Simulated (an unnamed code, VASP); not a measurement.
## Two plane-wave programs on GaN

```xyz
8
Lattice="4.5485 0.0000 0.0000 0.0000 -4.5485 0.0000 0.0000 0.0000 -4.5485" Properties=species:S:1:pos:R:3 pbc="T T T"
Ga    0.0000    0.0000    0.0000
Ga    2.2742   -2.2742    0.0000
Ga    2.2742    0.0000   -2.2742
Ga    0.0000   -2.2742   -2.2742
N     3.5528   -3.5528   -3.4114
N     1.1371   -1.1371   -3.4114
N     1.1371   -3.4114   -1.1371
N     3.4114   -1.1371   -1.1371
```

Alike in both runs: task single point; functional PBE; k mesh 6 × 6 × 6; occupations gaussian, width 0.05 eV; no spin polarisation.

|  | VASP | unnamed code |
| --- | --- | --- |
| version | VASP 6.6.1 | unnamed code |
| potentials or method | VASP PAW PBE potentials, release 64 (Ga_d, N) | scalar-relativistic, plane waves, PAW |
| plane-wave cutoff (eV) | 600 | 450 |
| valence electrons in the cell | 72 | 72 |

```csv
,VASP,unnamed code,unnamed code less VASP
gap on the k mesh at the Fermi level (eV),1.43,1.42,-0.003
pressure (GPa),1.1,1.2,+0.11
"traceless stress, the component that is largest in VASP (GPa)",-1.94,-1.99,-0.054
rms of the force components (eV/Å),0.849,0.862,+0.0126
```

Atom by atom the forces differ by 0.013 eV/Å (rms over components).

Run times:

|  | VASP | unnamed code |
| --- | --- | --- |
| wall time | not given | 12 s |
| run on | 1 core | 1 thread |
| processor | virtual AMD Turin | Intel Xeon 6975P-C (Granite Rapids) |
| launch command | `mpirun -np 1 vasp_std > vasp.out` | `dft run input.yaml --threads 1 --pin off --max-ram 2560MiB --backend cpu --events-out ev --progress --plain --runs-dir out` |

Each time is that of a single run on a host shared with other jobs, which can slow it. A time includes anything else that the run computed. The unnamed code was a development build.
